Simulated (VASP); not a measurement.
Set up this calculation in VASP 6.6.1, as the native input.

| Item | Value |
| --- | --- |
| Task | single point |
| Functional | LDA |
| Potentials or basis | VASP PAW LDA potentials, release 64 (H, Ge_d) |
| Cutoff | 520 eV |
| k mesh | 7 × 7 × 1 |
| Occupations | gaussian, width 0.1 eV |
| Spin | no spin polarisation |
| Dipole correction | yes |
| Further INCAR settings | ALGO = Normal; EDIFF = 1e-06; NBANDS = 45 |

The structure of Ge5H2 lies in POSCAR:

```
Ge5H2
1.0
    3.9752274049      0.0000000000      0.0000000000
    0.0000000000      3.9752274049      0.0000000000
    0.0000000000      0.0000000000     23.5341125095
H Ge
2 5
Direct
    0.5000000000      0.8245273461      0.3611778433
    0.5000000000      0.1754726539      0.3611778433
    0.5000000000      0.5000000000      0.3999425088
    0.0000000000      0.5000000000      0.4596624208
    0.0000000000      0.0000000000      0.5195957038
    0.5000000000      0.0000000000      0.5789343991
    0.5000000000      0.5000000000      0.6407105678
```

One way to write it, as run:

INCAR

```
ALGO     = Normal         # electronic algorithm
DIPOL    = 0.5 0.5 0.474
EDIFF    = 1E-6           # SCF threshold, eV
ENCUT    = 520            # plane-wave cutoff, eV
IDIPOL   = 3            
ISIF     = 2              # what is computed and relaxed
ISMEAR   = 0              # smearing method
LASPH    = T              # aspherical terms in the spheres
LCHARG   = F              # write CHGCAR
LDIPOL   = T            
LREAL    = F              # projectors in reciprocal space
LWAVE    = F              # write WAVECAR
NBANDS   = 45             # bands
NELM     = 80             # most SCF steps
PREC     = Accurate       # precision mode
SIGMA    = 0.1            # smearing width, eV
```

KPOINTS

```
k-points
0
Gamma
  7 7 1
```

Potentials or basis: VASP PAW LDA potentials, release 64 (H, Ge_d).

Launch:

```bash
$ cat potpaw_LDA.64/H/POTCAR potpaw_LDA.64/Ge_d/POTCAR > POTCAR
$ mpirun -np 1 vasp_std > vasp.out
```

It gave:

| Quantity | Value |
| --- | --- |
| Largest force | 0.459 eV/Å |
| Band gap on the k mesh | zero (bands 36 and 37 overlap by 0.43 eV) |

Run time: 4.4 min on 1 thread of Intel(R) Xeon(R) 6975P-C (Granite Rapids), with other jobs on the host, peak memory 0.43 GiB.
